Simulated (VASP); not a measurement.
# HfB (Fm-3m) in VASP: notebook, part 2 of 2

VASP 6.6.1.

## 3. Relaxation of cell and atoms, r2SCAN

This run uses another cell than the first one, of 14.07 Å³/atom.

File POSCAR:

```
HfB
1.0
    0.0000000000     -2.4141707883     -2.4141707883
    2.4141707883      0.0000000000     -2.4141707883
    2.4141707883     -2.4141707883      0.0000000000
Hf B
1 1
Direct
    0.0000000000      0.0000000000      0.0000000000
    0.5000000000      0.5000000000      0.5000000000
```

File INCAR.step1:

```
SYSTEM = HfB
ALGO = Normal ; EDIFF = 1E-4
ENCUT = 600 ; GGA = PE
ISMEAR = 0 ; LASPH = .True.
LCHARG = .False. ; LREAL = .False.
LWAVE = .True. ; NELM = 100
PREC = Accurate ; SIGMA = 0.1
```

File INCAR.step2:

```
SYSTEM = HfB
ALGO = Normal ; EDIFF = 1E-6
EDIFFG = -0.005 ; ENCUT = 600
IBRION = 2 ; ISIF = 3
ISMEAR = 0 ; ISTART = 1
LASPH = .True. ; LCHARG = .False.
LMIXTAU = .True. ; LREAL = .False.
LWAVE = .False. ; METAGGA = R2SCAN
NELM = 100 ; NSW = 100
PREC = Accurate ; SIGMA = 0.1
```

File KPOINTS:

```
k-points
0
Gamma
  16 16 16
  0 0 0
```

Potentials or basis: VASP PAW PBE potentials, release 64 (Hf_pv, B).

Command:

```bash
cat potpaw_PBE.64/Hf_pv/POTCAR potpaw_PBE.64/B/POTCAR > POTCAR
cp INCAR.step1 INCAR
mpirun -np 1 vasp_std > vasp.out
cp INCAR.step2 INCAR
mpirun -np 1 vasp_std > vasp.out
```

OUTCAR:

```text
SYSTEM = HfB
   EDIFF = 1E-6
   EDIFFG = -0.005
   ENCUT = 600
   IBRION = 2
   ISIF = 3
   ISMEAR = 0
   ISTART = 1
   LASPH = .True.
   LREAL = .False.
   METAGGA = R2SCAN
   NELM = 100
   NSW = 100
   PREC = Accurate

 ion  position               nearest neighbor table
   1  0.000  0.000  0.000-   2 2.41   2 2.41   2 2.41   2 2.41   2 2.41   2 2.41
   2  0.500  0.500  0.500-   1 2.41   1 2.41   1 2.41   1 2.41   1 2.41   1 2.41

  LATTYP: Found a face centered cubic cell.
 ALAT       =     4.8283415766

  Lattice vectors:

 A1 = (   0.0000000000,  -2.4141707883,  -2.4141707883)
 A2 = (   2.4141707883,   0.0000000000,  -2.4141707883)
 A3 = (   2.4141707883,  -2.4141707883,   0.0000000000)

Analysis of symmetry for initial positions (statically):
=====================================================================
 Subroutine PRICEL returns:
 Original cell was already a primitive cell.

 Routine SETGRP: Setting up the symmetry group for a
 face centered cubic supercell.

 Subroutine GETGRP returns: Found 48 space group operations
 (whereof 48 operations were pure point group operations)
 out of a pool of 48 trial point group operations.

The static configuration has the point symmetry O_h .

Analysis of symmetry for dynamics (positions and initial velocities):
=====================================================================
 Subroutine PRICEL returns:
 Original cell was already a primitive cell.

 Routine SETGRP: Setting up the symmetry group for a
 face centered cubic supercell.

 Subroutine GETGRP returns: Found 48 space group operations
 (whereof 48 operations were pure point group operations)
 out of a pool of 48 trial point group operations.

The dynamic configuration has the point symmetry O_h .

 Subroutine INISYM returns: Found 48 space group operations
 (whereof 48 operations are pure point group operations),
 and found     1 'primitive' translations

[... 132 lines left out ...]

--------------------------------------- Ionic step        1  -------------------------------------------

 number of electron      13.0000001 magnetization

 Free energy of the ion-electron system (eV)
  ---------------------------------------------------
  ext. energy  EPLUGINS =         0.00000000
  ---------------------------------------------------
  free energy    TOTEN  =       -53.44757406 eV

  energy without entropy =      -53.44336487  energy(sigma->0) =      -53.44546947

------------------------ aborting loop because EDIFF is reached ----------------------------------------

  FORCE on cell =-STRESS in cart. coord.  units (eV):
  Direction    XX          YY          ZZ          XY          YZ          ZX
  --------------------------------------------------------------------------------------
  -------------------------------------------------------------------------------------
  Total       -0.0967616     -0.0967616     -0.0967616     -0.0000000     -0.0000000     -0.0000000
  in kB       -5.5090895     -5.5090895     -5.5090895     -0.0000000     -0.0000000     -0.0000000
  external PRESSURE =      -5.5090895 kB  Pullay stress =       0.0000000 kB
[... 95 lines left out ...]
--------------------------------------- Ionic step        4  -------------------------------------------

 number of electron      13.0000000 magnetization

 Free energy of the ion-electron system (eV)
  ---------------------------------------------------
  ext. energy  EPLUGINS =         0.00000000
  ---------------------------------------------------
  free energy    TOTEN  =       -53.44770316 eV

  energy without entropy =      -53.44350285  energy(sigma->0) =      -53.44560301

 E-fermi :   4.2551     XC(G=0): -12.5447

 val. band max:        4.2379496340   @ k =   0.3125   0.3125   0.0000
 cond. band min:       4.2759354755   @ k =   0.3125   0.2500   0.0000
 fundamental gap:      0.0379858414
 Fermi energy:         4.2551438629

 k-point     1 :       0.0000    0.0000    0.0000
  band No.  band energies     occupation
      1     -25.8592      2.00000
      2     -25.8592      2.00000
      3     -25.8592      2.00000
      4      -5.4951      2.00000
      5       6.5664      0.00000
      6       6.5664      0.00000
      7       6.5664      0.00000
      8       8.0277      0.00000
      9       8.0277      0.00000
     10       8.0277      0.00000
[... 287 lines left out ...]
 k-point    24 :      -0.0625    0.0625    0.0000
  band No.  band energies     occupation
      1     -25.9036      2.00000
      2     -25.8721      2.00000
      3     -25.8608      2.00000
      4      -5.2303      2.00000
      5       5.7933      0.00000
      6       5.7956      0.00000
      7       6.1273      0.00000
      8       6.7194      0.00000
      9       7.6216      0.00000
     10       8.6476      0.00000

 [... further k-points ...]

------------------------ aborting loop because EDIFF is reached ----------------------------------------

  FORCE on cell =-STRESS in cart. coord.  units (eV):
  Direction    XX          YY          ZZ          XY          YZ          ZX
  --------------------------------------------------------------------------------------
  -------------------------------------------------------------------------------------
  Total        0.0024352      0.0024352      0.0024352      0.0000000      0.0000000      0.0000000
  in kB        0.1390828      0.1390828      0.1390828      0.0000000      0.0000000      0.0000000
  external PRESSURE =       0.1390828 kB  Pullay stress =       0.0000000 kB
[... 17 lines left out ...]
  FREE ENERGIE OF THE ION-ELECTRON SYSTEM (eV)
  ---------------------------------------------------
  free  energy   TOTEN  =       -53.4477031648 eV

  energy  without entropy=      -53.4435028536  energy(sigma->0) =      -53.44560301

 reached required accuracy - stopping structural energy minimisation
```

OSZICAR.step1:

```text
N       E                     dE             d eps       ncg     rms          rms(c)
DAV:   1     0.180546797396E+02    0.18055E+02   -0.74970E+03  2900   0.129E+03
DAV:   2    -0.181575307361E+02   -0.36212E+02   -0.34903E+02  3722   0.203E+02
DAV:   3    -0.192013779397E+02   -0.10438E+01   -0.10298E+01  3798   0.257E+01
DAV:   4    -0.192081997338E+02   -0.68218E-02   -0.68110E-02  3706   0.221E+00
DAV:   5    -0.192082526704E+02   -0.52937E-04   -0.52928E-04  3680   0.150E-01    0.540E+01
DAV:   6    -0.175265265826E+02    0.16817E+01   -0.62467E+00  3236   0.142E+01    0.351E+01
DAV:   7    -0.174822044041E+02    0.44322E-01   -0.71734E-01  3628   0.602E+00    0.107E+01
DAV:   8    -0.174664545047E+02    0.15750E-01   -0.80669E-02  3410   0.181E+00    0.768E-01
DAV:   9    -0.174663054507E+02    0.14905E-03   -0.21547E-03  3398   0.422E-01    0.203E-01
DAV:  10    -0.174663069363E+02   -0.14857E-05   -0.70886E-05  1906   0.818E-02
   1 F= -.17466307E+02 E0= -.17464084E+02  d E =-.444623E-02
```

Wall time 6.5 min (1 thread of AMD EPYC 9R45 (Zen 5), shared host); peak memory 0.18 GiB.

Results:

- Free energy: -53.4477 eV
- Relaxed volume: 14.03 Å³/atom
- Relaxed cell: a = 3.411 Å, b = 3.411 Å, c = 3.411 Å, α = 60.00°, β = 60.00°, γ = 60.00°
- Space group after relaxing (to 0.1 Å): Fm-3m (No. 225)
- Energy gained by relaxing: 0.1 meV/atom
- Ionic steps: 4
- Pressure after relaxing: 0.0 GPa
- Band gap on the k mesh: zero (an odd number of electrons rules out a gap without spin polarisation)

Step by step:
```tsv
step	energy change (eV)	largest force (eV/Å)	pressure (GPa)	volume (Å³)
1	0.0000	0.0000	-0.55	28.14
2	0.0001	0.0000	0.70	27.94
3	-0.0001	0.0000	-0.06	28.06
4	-0.0001	0.0000	0.01	28.05
```

Final structure:
```
Hf B
1.0
     0.00000   -2.41166   -2.41166
     2.41166    0.00000   -2.41166
     2.41166   -2.41166    0.00000
Hf B
1 1
Direct
  0.00000 0.00000 0.00000
  0.50000 0.50000 0.50000
```

Caveat: the PAW data sets were made with another functional, which shifts forces and pressure a little; spin-orbit coupling is left out, which moves the levels of the heavy elements; an odd number of electrons without spin polarisation forces a metal; a magnetic or distorted state may lie lower.

The gap in the log of VASP goes by the Fermi energy; the results here count the filled bands.